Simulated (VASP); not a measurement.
A run of VASP 6.6.1 is set up as follows.

The input INCAR:

```
SYSTEM = Si8O16F
PREC = Accurate ; ENCUT = 520
EDIFF = 1E-6 ; ISMEAR = -1
SIGMA = 0.01 ; LREAL = .False.
LASPH = .True. ; NELM = 120
ALGO = Normal ; ISIF = 2
LWAVE = .False. ; LCHARG = .False.
GGA = PE ; NBANDS = 86
NELECT = 136.0 ; GGA_COMPAT = .False.
```

File KPOINTS:

```
Automatic mesh
0
Gamma
  1 1 1
  0 0 0
```

Contents of POSCAR:

```
Si8O16F
1.0
    0.0000000000      5.0813926900      7.0944098900
    5.0813926900      0.0000000000      7.0944098900
    5.0813926900      5.0813926900      0.0000000000
Si O F
8 16 1
Direct
    0.2059291598      0.3042990419      0.4792694093
    0.6955850853      0.7907554509      1.0041556210
    0.1168533602      0.6556320311      0.0536613103
    0.6106376724      0.1395130918      0.5912700275
    0.3586506559      0.8743817084      0.4325912821
    0.8768857583      0.3791647290      0.9017012455
    0.0284185191     -0.0221117225      0.2507126339
    0.5394435021      0.4714611554      0.7509639511
    0.0624456731      0.3705029510      0.7065633838
    0.5462068793      0.8632290223      0.2214828542
    0.5694737143      0.3418929956      0.6135812801
    1.0590351423      0.8515914228      0.1123834752
    0.4394851378      0.2208151652      0.4717347349
    0.9321858274      0.6992113119      0.9867345542
    0.2403075888      0.8492914223      0.3312683900
    0.7522464709      0.3361642806      0.8371579489
   -0.0256311187      0.2039954957      0.1051784052
    0.5172926762      0.6795125735      0.5922895474
    0.2230850603      0.1106440358      0.4676915071
    0.7118272467      0.6067558553      0.9664451326
    0.3630751868      0.4870366750      0.9601374461
    0.8382733145      0.0085948667      0.4477995003
    0.1060155179      0.5038521197      0.2956985641
    0.5935822222      0.9940645553      0.8173597060
    0.1421285041     -0.1661369844      0.7316067631
```

Potentials or basis: VASP PAW PBE potentials, release 64 (Si, O, F).

Command:

```sh
$ cat potpaw_PBE.64/Si/POTCAR potpaw_PBE.64/O/POTCAR potpaw_PBE.64/F/POTCAR > POTCAR
$ mpirun -np 1 vasp_gam > vasp.out
```

Problem. Estimate the largest force.

Solution. 0.043 eV/Å.

Forces on the atoms (eV/Å):
```
Si   0.004 -0.005  0.001
Si  -0.007 -0.024  0.003
Si   0.016 -0.019 -0.007
Si  -0.003 -0.013 -0.003
Si  -0.014  0.001  0.040
Si   0.008  0.020  0.010
Si  -0.006 -0.004 -0.009
Si  -0.028  0.028 -0.008
O   -0.009 -0.005 -0.003
O    0.020  0.002 -0.016
O   -0.003  0.011  0.005
O   -0.003  0.025  0.000
O    0.014  0.005 -0.013
O    0.007  0.003 -0.003
O    0.018  0.010  0.004
O    0.003 -0.006  0.002
O   -0.004  0.001 -0.009
O    0.001 -0.004  0.000
O    0.001  0.010 -0.002
O    0.002  0.002  0.005
O   -0.006 -0.004 -0.004
O   -0.006 -0.012  0.002
O   -0.006 -0.015  0.018
O   -0.009  0.011  0.007
F    0.010 -0.017 -0.019
```

Caveat: the k points lie up to 0.98 Å⁻¹ apart, too coarse for converged energies, forces and pressures; the cell carries a net charge on a neutralising background, which shifts energy and pressure.

Time and hardware: the PBE single point behind this (25 atoms in its input) took 2.7 min of wall time on one MPI rank of Intel Xeon (Emerald Rapids). The host was shared, so the time is rough.
